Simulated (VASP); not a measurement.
Set up this calculation in VASP 6.6.1, as the native input.

```yaml
Task: relaxation of cell and atoms
Functional: PBE
Potentials_or_basis: VASP PAW PBE potentials, release 64 (Ca_sv, B, Sb)
Cutoff: 500 eV
k_mesh: 4 × 4 × 4
Occupations: gaussian, width 0.1 eV
Spin: no spin polarisation
Dipole_correction: no
Further_INCAR_settings: ALGO = Normal; EDIFF = 1e-07; IBRION = 2; EDIFFG = -0.04; NSW = 90; ISIF = 3
```

The structure of CaB3Sb3 lies in POSCAR:

```
CaB3Sb3
1.0
    4.5692036700      0.0000000000      0.0000000000
    0.0000000000      4.5692036700      0.0000000000
    0.0000000000      0.0000000000      3.9332645000
Ca B Sb
1 3 3
Direct
    0.0000000000      0.0000000000      0.5000000000
    0.0000000000      0.5000000000      0.5000000000
    0.5000000000      0.0000000000      0.5000000000
    0.0000000000      0.0000000000      0.0000000000
    0.0000000000      0.5000000000      0.0000000000
    0.5000000000      0.0000000000      0.0000000000
    0.5000000000      0.5000000000      0.5000000000
```

The cell was generated, and may not be a known phase.

These files were run (other wordings do the same):

INCAR

```
  PREC = Accurate
  ENCUT = 500
  EDIFF = 1E-7
  ISMEAR = 0
  SIGMA = 0.1
  LREAL = False
  LASPH = True
  NELM = 120
  ALGO = Normal
  ISIF = 3
  LWAVE = False
  LCHARG = False
  GGA = PE
  IBRION = 2
  NSW = 90
  EDIFFG = -0.04
  GGA_COMPAT = False
  NELMIN = 4
```

KPOINTS

```
regular mesh
0
Gamma
  4 4 4
```

Potentials or basis: VASP PAW PBE potentials, release 64 (Ca_sv, B, Sb).

Command:

```sh
$ cat potpaw_PBE.64/Ca_sv/POTCAR potpaw_PBE.64/B/POTCAR potpaw_PBE.64/Sb/POTCAR > POTCAR
$ mpirun -np 1 vasp_std > vasp.out
```

Results of the run:

The relaxed volume is 19.48 Å³/atom, the relaxed cell is a = 5.148 Å, b = 5.148 Å, c = 5.146 Å, α = 90.00°, β = 90.00°, γ = 90.00° and the space group after relaxing (to 0.1 Å) is Pm-3m (No. 221). The energy gained by relaxing is 1558.6 meV/atom, the ionic steps are 8 and the pressure after relaxing is 0.1 GPa. The band gap on the k mesh is zero (bands 17 and 18 overlap by 1.27 eV).

Caveat: the k points lie up to 0.31 Å⁻¹ apart in the final cell, too coarse for converged energies and pressures of a metal; the volume moved by over 15 % at a fixed basis, so the end points are rough; spin-orbit coupling is left out, which moves the levels of the heavy elements.

Wall time 4.7 min on 1 thread of Intel Xeon 8481C, with other jobs on the host, peak memory 0.22 GiB.
